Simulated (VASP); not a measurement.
Runs of VASP 6.6.1 on NaLiCl2. Symmetry: R-3m, No. 166, trigonal system. The conventional cell has a = 3.783 Å, b = 3.783 Å, c = 18.743 Å, α = 90.00°, β = 90.00°, γ = 120.00°. Li (site symmetry -3m) has 6 Cl at 2.61 Å within 3.4 Å. Na (site symmetry -3m) has 6 Cl at 2.76 Å within 3.6 Å. Within 3.4 Å of Cl (site symmetry 3m) lie 3 Li at 2.61 Å and 3 Na at 2.76 Å. 

```csv
level,potentials or basis,cutoff (eV),gap on the mesh (eV),pressure (GPa),largest force (eV/Å)
PBEsol,"VASP PAW PBE potentials, release 64 (Li_sv, Na_pv, Cl)",750,5.41,-0.4,0.08
PBE,"VASP PAW PBE potentials, release 64 (Li_sv, Na_pv, Cl)",750,(b),(c),0.07
LDA,"VASP PAW LDA potentials, release 64 (Li_sv, Na_pv, Cl)",750,5.22,(a),0.05
r2SCAN,"VASP PAW PBE potentials, release 64 (Li_sv, Na_pv, Cl)",830,6.47,-0.3,0.01
```

Alike in all rows: task single point; no spin polarisation; cell as given; k mesh 4 × 4 × 4; smearing gaussian 0.01 eV.

Q: Fill in the values left out.

A: (a) -2.5; (b) 5.60; (c) 1.0.

Caveats: all runs use coarse meshes; the PAW data sets were made with another functional, which shifts forces and pressure a little (at least some runs).

A k mesh can miss the band edges.

Wall times with 4 atoms in the input: LDA single point, 93 s; PBEsol single point, 98 s; PBE single point, 1.8 min; r2SCAN single point, 12 min. They ran on one MPI rank of AMD EPYC 7R43 (Zen 3). Launch command: `mpirun -np 1 vasp_std > vasp.out`. This isn't a like-for-like benchmark. The hosts were shared, so the times are rough.
